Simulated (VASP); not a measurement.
**AlNi3: single point with PBE**

AlNi3:

```xyz
4
Lattice="3.6380 0.0000 0.0000 0.0000 3.5410 0.0000 0.0000 0.0000 3.5410" Properties=species:S:1:pos:R:3 pbc="T T T"
Al    0.0000    0.0000    0.0000
Ni    0.0000    1.7705    1.7705
Ni    1.8190    0.0000    1.7705
Ni    1.8190    1.7705    0.0000
```

This cell differs from its parent crystal: uniaxial strain along a: +2.0 %, then relaxed in part.

- Program: VASP 6.6.1
- Task: single point
- Functional: PBE
- Potentials or basis: VASP PAW PBE potentials, release 64 (Al, Ni)
- Cutoff: 520 eV
- k mesh: 14 × 14 × 14
- Occupations: gaussian, width 0.1 eV
- Spin: collinear spin, ferromagnetic start
- Starting moments: [0.0, 0.3, 0.3, 0.3] μB

| Quantity | Value |
| --- | --- |
| Pressure | -0.9 GPa |
| Net moment | 0.71 μB per cell |
| Site moments | Al -0.01; Ni +0.24, +0.26 (each value once) μB |
| Valence electrons inside the program's atomic spheres | Al 0.80; Ni 9.38, 9.37 (each value once) |

Stress tensor (GPa, compression positive):
```
-2.72  0.00  0.00
 0.00 -0.01  0.00
 0.00  0.00 -0.01
```

Levels at points of the mesh, in eV from the Fermi level:
Spin up:
```
           k point  band 13  band 14  band 15  band 16  band 17  band 18  band 19  band 20  band 21  band 22
(0.00, 0.00, 0.00)    -0.27    -0.13    -0.13    -0.03     0.50     1.06     1.06     6.22     6.66     7.25
(0.50, 0.00, 0.00)    -1.15    -1.15    -1.04    -0.45    -0.03     5.39     5.39     5.65     5.65     6.51
(0.00, 0.50, 0.00)    -1.21    -1.11    -1.02    -0.54    -0.13     5.23     5.26     5.67     5.74     6.28
(0.50, 0.50, 0.00)    -1.28    -1.17    -1.00    -0.98    -0.58     0.77     0.78     8.14     8.15     8.31
(0.00, 0.50, 0.50)    -1.25    -1.15    -0.94    -0.91    -0.55     0.87     0.87     7.86     7.88     7.88
(0.50, 0.50, 0.50)    -1.26    -1.12    -0.99    -0.30    -0.25    -0.25    -0.14     3.29     3.86     4.01
```
Spin down:
| k point | band 14 | band 15 | band 16 | band 17 | band 18 | band 19 |
| --- | --- | --- | --- | --- | --- | --- |
| (0.00, 0.00, 0.00) | 0.30 | 0.30 | 0.41 | 0.46 | 1.02 | 1.02 |
| (0.50, 0.00, 0.00) | -0.85 | -0.81 | -0.26 | 0.41 | 5.44 | 5.44 |
| (0.00, 0.50, 0.00) | -0.91 | -0.80 | -0.35 | 0.30 | 5.29 | 5.31 |
| (0.50, 0.50, 0.00) | -1.04 | -0.79 | -0.59 | -0.44 | 1.05 | 1.06 |
| (0.00, 0.50, 0.50) | -1.04 | -0.72 | -0.53 | -0.43 | 1.16 | 1.16 |
| (0.50, 0.50, 0.50) | -0.94 | -0.81 | -0.16 | 0.07 | 0.12 | 0.12 |

Wall time 12 min on 1 thread of Oxide Virtual Turin-like Processor, with other jobs on the host, peak memory 0.53 GiB.

Caveat: the cell differs from its parent crystal (uniaxial strain along a: +2.0 %, then relaxed in part).
